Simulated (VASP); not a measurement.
A run of VASP 6.6.1 is set up as follows.

Contents of POSCAR:

```
HgTe
1.0
    4.6171912602      0.0000000000      0.0000000000
   -2.3085956301      3.9986049255      0.0000000000
    0.0000000000      0.0000000000     10.3284703396
Hg Te
3 3
Direct
    0.3229443218      0.3229443218      0.0000000000
    0.0000000000      0.6770556782      0.6666666667
    0.6770556782      0.0000000000      0.3333333333
    0.4794851905      0.4794851905      0.5000000000
    0.0000000000      0.5205148095      0.1666666667
    0.5205148095      0.0000000000      0.8333333333
```

INCAR.step1

```
  PREC = Accurate
  ENCUT = 520
  ISMEAR = 0
  SIGMA = 0.02
  LREAL = False
  LASPH = True
  NELM = 60
  NBANDS = 36
  GGA = PE
  ALGO = Normal
  EDIFF = 1E-4
  LWAVE = True
  LCHARG = False
```

Contents of INCAR.step2:

```
  PREC = Accurate
  ENCUT = 520
  EDIFF = 1E-6
  ISMEAR = 0
  SIGMA = 0.02
  LREAL = False
  LASPH = True
  NELM = 60
  ALGO = Normal
  ISIF = 2
  LWAVE = False
  LCHARG = False
  METAGGA = R2SCAN
  LMIXTAU = True
  NBANDS = 36
  ISTART = 1
```

File KPOINTS:

```
Automatic mesh
0
Gamma
  6 6 4
```

Potentials or basis: VASP PAW PBE potentials, release 64 (Hg, Te).

Command:

```bash
$ cat potpaw_PBE.64/Hg/POTCAR potpaw_PBE.64/Te/POTCAR > POTCAR
$ cp INCAR.step1 INCAR
$ mpirun -np 1 vasp_std > vasp.out
$ cp INCAR.step2 INCAR
$ mpirun -np 1 vasp_std > vasp.out
```

Q: Estimate the largest force.

A: 0.034 eV/Å.

Q: Predict the pressure.

A: 0.6 GPa.

Q: Estimate the band gap on the k mesh.

A: 0.80 eV, indirect (least direct gap 1.00 eV).

Forces in eV/Å, atoms in the order of the input:
```
Hg   0.005  0.008  0.000
Hg   0.005 -0.008  0.000
Hg  -0.010  0.000  0.000
Te  -0.017 -0.029  0.000
Te  -0.017  0.029  0.000
Te   0.034  0.000  0.000
```

Caveat: the PAW data sets were made with another functional, which shifts forces and pressure a little; spin-orbit coupling is left out, which moves the levels of the heavy elements. A k mesh can miss the band edges.

The r2SCAN single point behind this (6 atoms in its input) took 3.7 min of wall time on one MPI rank of Intel Xeon 6975P-C (Granite Rapids). The host was shared with other jobs, which can slow a run.
